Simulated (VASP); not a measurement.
A run of VASP 6.6.1:

File INCAR:

```
SYSTEM = PbO
PREC = Accurate
ENCUT = 520
EDIFF = 1E-7
ISMEAR = 0
SIGMA = 0.05
LREAL = .False.
LASPH = .True.
NELM = 100
ALGO = Normal
ISIF = 2
LWAVE = .False.
LCHARG = .False.
GGA = PE
NBANDS = 28
```

KPOINTS

```
regular mesh
0
Gamma
  8 8 6
  0 0 0
```

Contents of POSCAR:

```
PbO
1.0
    4.0737600000      0.0000000000      0.0000000000
    0.0000000000      3.8750400000      0.0000000000
    0.0000000000      0.0000000000      5.0220000000
Pb O
2 2
Direct
    0.0000000000      0.5000000000      0.2351000000
    0.5000000000      0.0000000000      0.7649000000
    0.0000000000      0.0000000000      0.0000000000
    0.5000000000      0.5000000000      0.0000000000
```

Potentials or basis: VASP PAW PBE potentials, release 64 (Pb_d, O).

Command:

```bash
$ cat potpaw_PBE.64/Pb_d/POTCAR potpaw_PBE.64/O/POTCAR > POTCAR
$ mpirun -np 1 vasp_std > vasp.out
```

Hardware: 1 thread of Intel Xeon 8259CL (shared host).

Q: Estimate the wall time of this run.

A: Run time: 5.8 min on 1 thread of Intel Xeon 8259CL, with other jobs on the host, peak memory 0.28 GiB. Counts: scf iterations 16, k points 100.
